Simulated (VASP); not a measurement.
# Si (Fm-3m) in VASP: a series of runs

The runs below take Si through relaxation of cell and atoms, single point, with PBEsol.

All numbers are computed with VASP 6.6.1; they aren't measurements. Logs are shortened: lines on timing, memory, paths and dates and some standing lists are left out, and cuts for length are marked.

## 1. The cell of the first run

Symmetry: Fm-3m, No. 225, cubic system. The conventional cell has a = 3.827 Å, b = 3.827 Å, c = 3.827 Å, α = 90.00°, β = 90.00°, γ = 90.00°. Within 3.6 Å of Si (site symmetry m-3m) lie 12 Si at 2.71 Å.

## 2. Relaxation of cell and atoms, PBEsol

The input, INCAR:

```
  PREC = Accurate
  ENCUT = 600
  EDIFF = 1E-7
  ISMEAR = 0
  SIGMA = 0.1
  LREAL = False
  LASPH = True
  NELM = 80
  ALGO = Normal
  ISIF = 3
  LWAVE = False
  LCHARG = False
  GGA = PS
  IBRION = 2
  NSW = 80
  EDIFFG = -0.01
```

The input, KPOINTS:

```
regular mesh
0
Gamma
  18 18 18
```

The input, POSCAR:

```
Si
1.0
    0.0000000000      1.9134709342      1.9134709342
    1.9134709342      0.0000000000      1.9134709342
    1.9134709342      1.9134709342      0.0000000000
Si
1
Direct
    0.0000000000      0.0000000000      0.0000000000
```

Potentials or basis: VASP PAW PBE potentials, release 64 (Si).

On the command line:

```sh
$ cat potpaw_PBE.64/Si/POTCAR > POTCAR
$ mpirun -np 1 vasp_std > vasp.out
```

OUTCAR:

```text
PREC = Accurate
   ENCUT = 600
   EDIFF = 1E-7
   ISMEAR = 0
   LREAL = False
   LASPH = True
   NELM = 80
   ISIF = 3
   GGA = PS
   IBRION = 2
   NSW = 80
   EDIFFG = -0.01

 ion  position               nearest neighbor table
   1  0.000  0.000  0.000-

  LATTYP: Found a face centered cubic cell.
 ALAT       =     3.8269418684

  Lattice vectors:

 A1 = (   0.0000000000,   1.9134709342,   1.9134709342)
 A2 = (   1.9134709342,   0.0000000000,   1.9134709342)
 A3 = (   1.9134709342,   1.9134709342,   0.0000000000)

Analysis of symmetry for initial positions (statically):
=====================================================================
 Subroutine PRICEL returns:
 Original cell was already a primitive cell.

 Routine SETGRP: Setting up the symmetry group for a
 face centered cubic supercell.

 Subroutine GETGRP returns: Found 48 space group operations
 (whereof 48 operations were pure point group operations)
 out of a pool of 48 trial point group operations.

The static configuration has the point symmetry O_h .

Analysis of symmetry for dynamics (positions and initial velocities):
=====================================================================
 Subroutine PRICEL returns:
 Original cell was already a primitive cell.

 Routine SETGRP: Setting up the symmetry group for a
 face centered cubic supercell.

 Subroutine GETGRP returns: Found 48 space group operations
 (whereof 48 operations were pure point group operations)
 out of a pool of 48 trial point group operations.

The dynamic configuration has the point symmetry O_h .

 Subroutine INISYM returns: Found 48 space group operations
 (whereof 48 operations are pure point group operations),
 and found     1 'primitive' translations

----------------------------------------------------------------------------------------

                                     Primitive cell

  volume of cell :      14.0119

  direct lattice vectors                    reciprocal lattice vectors
     0.000000000  1.913470934  1.913470934    -0.261305250  0.261305250  0.261305250
     1.913470934  0.000000000  1.913470934     0.261305250 -0.261305250  0.261305250
     1.913470934  1.913470934  0.000000000     0.261305250  0.261305250 -0.261305250

  length of vectors
     2.706056546  2.706056546  2.706056546     0.452593969  0.452593969  0.452593969
[... 84 lines left out ...]
   NFREE  =      1    steps in history (QN), initial steepest desc. (CG)
   ISIF   =      3    stress and relaxation
   ISYM   =      2    0-nonsym 1-usesym 2-fastsym
   POTIM  = 0.5000    time-step for ionic-motion
   TEBEG  =    0.0;   TEEND  =   0.0 temperature during run
   PSTRESS=    0.0 pullay stress
   NELECT =       4.0000    total number of electrons
   NUPDOWN=      -1.0000    fix difference up-down
   EMIN   =  10.00;   EMAX   =-10.00  energy-range for DOS
   EFERMI =   0.00;   METHOD = LEGACY
   ISMEAR =     0;   SIGMA  =   0.10  broadening in eV -4-tet -1-fermi 0-gaus
   EFERMI_NEDOS =   21; number of points for ismear=-14 and -15
   IALGO  =     38    algorithm
   IMIX   =      4    mixing-type and parameters
     AMIX     =   0.40;   BMIX     =  1.00
     AMIX_MAG =   1.60;   BMIX_MAG =  1.00
  volume/ion in A,a.u.               =      14.01        94.56
  Fermi-wavevector in a.u.,A,eV,Ry     =   1.077944  2.037019 15.809477  1.161964
  Thomas-Fermi vector in A             =   2.213870
   LORBIT       =      0    0 simple, 1 ext, 2 COOP (PROOUT), +10 PAW based schemes
   GGA     = PS    functional components
   LHFCALC =     F    Hartree Fock is set to
   AEXX    =    0.0000 exact exchange contribution
   IVDW    =     0    specifies the selected vdW correction
   LEPSILON=     F    determine dielectric tensor
   LRPA    =     F    only Hartree local field effects (RPA)
 conjugate gradient relaxation of ions
 non-spin polarized calculation
 Gauss-broadening in eV      SIGMA  =   0.10
  energy-cutoff  :      600.00
  volume of cell :       14.01
 maximum number of plane-waves:       489
 NGX is ok and might be reduce to    24
   NGX = 11   NGY = 11   NGZ = 11

--------------------------------------- Ionic step        1  -------------------------------------------

 number of electron       4.0000000 magnetization

 Free energy of the ion-electron system (eV)
  ---------------------------------------------------
  ext. energy  EPLUGINS =         0.00000000
  ---------------------------------------------------
  free energy    TOTEN  =        -5.34349250 eV

  energy without entropy =       -5.34137772  energy(sigma->0) =       -5.34243511

------------------------ aborting loop because EDIFF is reached ----------------------------------------

  FORCE on cell =-STRESS in cart. coord.  units (eV):
  Direction    XX          YY          ZZ          XY          YZ          ZX
  --------------------------------------------------------------------------------------
  -------------------------------------------------------------------------------------
  Total        0.0894276      0.0894276      0.0894276     -0.0000000     -0.0000000      0.0000000
  in kB       10.2255483     10.2255483     10.2255483     -0.0000000     -0.0000000      0.0000000
  external PRESSURE =      10.2255483 kB  Pullay stress =       0.0000000 kB
[... 57 lines left out ...]
--------------------------------------- Ionic step        3  -------------------------------------------

 number of electron       4.0000000 magnetization

 Free energy of the ion-electron system (eV)
  ---------------------------------------------------
  ext. energy  EPLUGINS =         0.00000000
  ---------------------------------------------------
  free energy    TOTEN  =        -5.34397391 eV

  energy without entropy =       -5.34198190  energy(sigma->0) =       -5.34297790

 E-fermi :  10.4727     XC(G=0): -11.3314

 val. band max:       10.4601194881   @ k =  -0.3889   0.3333   0.1111
 cond. band min:      10.5218909688   @ k =  -0.3889   0.5000   0.1111
 fundamental gap:      0.0617714807
 Fermi energy:        10.4726543911

 k-point     1 :       0.0000    0.0000    0.0000
  band No.  band energies     occupation
      1      -4.2461      2.00000
      2      21.7941      0.00000
      3      21.7941      0.00000
      4      21.7941      0.00000
      5      22.4168      0.00000
      6      22.4168      0.00000
[... 199 lines left out ...]
 k-point    24 :      -0.2222    0.0556    0.0000
  band No.  band energies     occupation
      1      -2.4601      2.00000
      2      12.1687      0.00000
      3      17.7810      0.00000
      4      20.4742      0.00000
      5      23.3015      0.00000
      6      24.2215      0.00000

 [... further k-points ...]
[... 5 lines left out ...]
  --------------------------------------------------------------------------------------
  -------------------------------------------------------------------------------------
  Total        0.0000900      0.0000900      0.0000900     -0.0000000      0.0000000     -0.0000000
  in kB        0.0101803      0.0101803      0.0101803     -0.0000000      0.0000000     -0.0000000
  external PRESSURE =       0.0101803 kB  Pullay stress =       0.0000000 kB
[... 16 lines left out ...]
  FREE ENERGIE OF THE ION-ELECTRON SYSTEM (eV)
  ---------------------------------------------------
  free  energy   TOTEN  =        -5.3439739093 eV

  energy  without entropy=       -5.3419818968  energy(sigma->0) =       -5.34297790

 reached required accuracy - stopping structural energy minimisation
```

It took 18 s on 1 thread of AMD EPYC 9R45 (Zen 5), shared host; peak memory 0.11 GiB.

Results:

* Free energy: -5.3440 eV
* Relaxed volume: 14.16 Å³/atom
* Relaxed cell: a = 2.716 Å, b = 2.716 Å, c = 2.716 Å, α = 60.00°, β = 60.00°, γ = 60.00°
* Space group after relaxing (to 0.05 Å): Fm-3m (No. 225)
* Energy gained by relaxing: 0.5 meV/atom
* Ionic steps: 3
* Pressure after relaxing: 0.0 GPa
* Band gap on the k mesh: zero (band 2 reaches 21.79 eV, above the bottom of band 3 at 7.49 eV)

The path:
```
step  energy change (eV)  largest force (eV/Å)  pressure (GPa)  volume (Å³)
   1              0.0000                0.0000            1.02        14.01
   2             -0.0005                0.0000           -0.19        14.19
   3             -0.0005                0.0000            0.00        14.16
```

Final structure:
```yaml
crystal:
  lattice:
    - [0.00000, 1.92037, 1.92037]
    - [1.92037, 0.00000, 1.92037]
    - [1.92037, 1.92037, 0.00000]
  atoms:
    - { symbol: Si, position: [0.00000, 0.00000, 0.00000] }
```

Caveat: the PAW data sets were made with another functional, which shifts forces and pressure a little.

## 3. Single point, PBEsol

This run uses another cell than the first one, of 8.71 Å³/atom, 0.621 times its volume.

The input, INCAR:

```
SYSTEM = Si
  PREC = Accurate
  ENCUT = 520
  EDIFF = 1E-7
  ISMEAR = 0
  SIGMA = 0.1
  LREAL = .False.
  LASPH = .True.
  NELM = 60
  ALGO = Normal
  ISIF = 2
  LWAVE = .False.
  LCHARG = .True.
  GGA = PS
  LELF = .True.
  LVHAR = .True.
  NBANDS = 8
```

The input, KPOINTS:

```
Automatic mesh
0
Gamma
  10 10 10
  0 0 0
```

The input, POSCAR:

```
Si
1.0
    0.0000000000      1.6327873148      1.6327873148
    1.6327873148      0.0000000000      1.6327873148
    1.6327873148      1.6327873148      0.0000000000
Si
1
Direct
    0.0000000000      0.0000000000      0.0000000000
```

Potentials or basis: VASP PAW PBE potentials, release 64 (Si).

On the command line:

```sh
$ cat potpaw_PBE.64/Si/POTCAR > POTCAR
$ mpirun -np 1 vasp_std > vasp.out
```

Run time: 4 s. Hardware: 1 thread of Intel Xeon Platinum 8259CL at 2.50GHz (Skylake/Cascade Lake), shared host; peak memory 0.11 GiB.

It converged, with:

```
Free energy            : -3.9997 eV
Pressure               : 123.0 GPa
Band gap on the k mesh : zero (band 2 reaches 32.44 eV, above the bottom of band 3 at 14.55 eV)
```

Levels at points of the mesh, in eV from the Fermi level:
| k point | band 1 | band 2 | band 3 | band 4 | band 5 |
| --- | --- | --- | --- | --- | --- |
| (0.00, 0.00, 0.00) | -20.12 | 14.00 | 14.00 | 14.00 | 18.60 |
| (0.50, 0.00, 0.00) | -10.86 | -9.63 | 12.35 | 12.35 | 14.32 |
| (0.50, 0.50, 0.00) | -8.24 | -5.74 | 3.05 | 5.02 | 5.02 |

Caveat: the PAW data sets were made with another functional, which shifts forces and pressure a little.

## 4. Single point, PBEsol

The input, INCAR:

```
  PREC = Accurate
  ENCUT = 520
  EDIFF = 1E-6
  ISMEAR = 0
  SIGMA = 0.1
  LREAL = F
  LASPH = T
  NELM = 80
  ALGO = Normal
  ISIF = 2
  LWAVE = F
  LCHARG = F
  GGA = PS
  NBANDS = 8
```

The input, KPOINTS:

```
Automatic mesh
0
Gamma
  10 10 10
```

The input, POSCAR:

```
Si
1.0
    0.0000000000      1.9134709342      1.9134709342
    1.9134709342      0.0000000000      1.9134709342
    1.9134709342      1.9134709342      0.0000000000
Si
1
Direct
    0.0000000000      0.0000000000      0.0000000000
```

On the command line:

```sh
$ cat potpaw_PBE.64/Si/POTCAR > POTCAR
$ mpirun -np 1 vasp_std > vasp.out
```

It took 3.6 s on 1 thread of Intel Xeon Platinum 8259CL at 2.50GHz (Skylake/Cascade Lake), shared host; peak memory 0.12 GiB.

Results (log left out):

```yaml
Free_energy: -5.3490 eV
Pressure: 0.2 GPa
Band_gap_on_the_k_mesh: zero (band 2 reaches 22.07 eV, above the bottom of band 3 at 7.97 eV)
```

Levels at points of the mesh, in eV from the Fermi level:
```
           k point  band 1  band 2  band 3  band 4  band 5  band 6  band 7
(0.00, 0.00, 0.00)  -14.82   11.45   11.45   11.45   11.98   11.98   11.98
(0.50, 0.00, 0.00)   -7.77   -7.24    8.78    8.78   10.87   10.87   13.58
(0.50, 0.50, 0.00)   -5.59   -4.60    3.21    3.21    4.27    6.91   24.96
```

Caveat: the PAW data sets were made with another functional, which shifts forces and pressure a little.

## 5. Overview

| task | cell | k mesh | cutoff (eV) | gap on the mesh (eV) | pressure (GPa) |
| --- | --- | --- | --- | --- | --- |
| relaxation of cell and atoms | relaxed from a = 2.706 Å, angles 60.0°, 1 atom | 18 × 18 × 18 | 600 | none | 0.0 |
| single point | a = 2.309 Å, angles 60.0°, 1 atom | 10 × 10 × 10 | 520 | none | 123.0 |
| single point | a = 2.706 Å, angles 60.0°, 1 atom | 10 × 10 × 10 | 520 | none | 0.2 |

Alike in all rows: level PBEsol; potentials or basis VASP PAW PBE potentials, release 64 (Si); no spin polarisation; smearing gaussian 0.1 eV.

Caveats: the PAW data sets were made with another functional, which shifts forces and pressure a little.

Absolute energies hang on the potentials; compare differences alone.
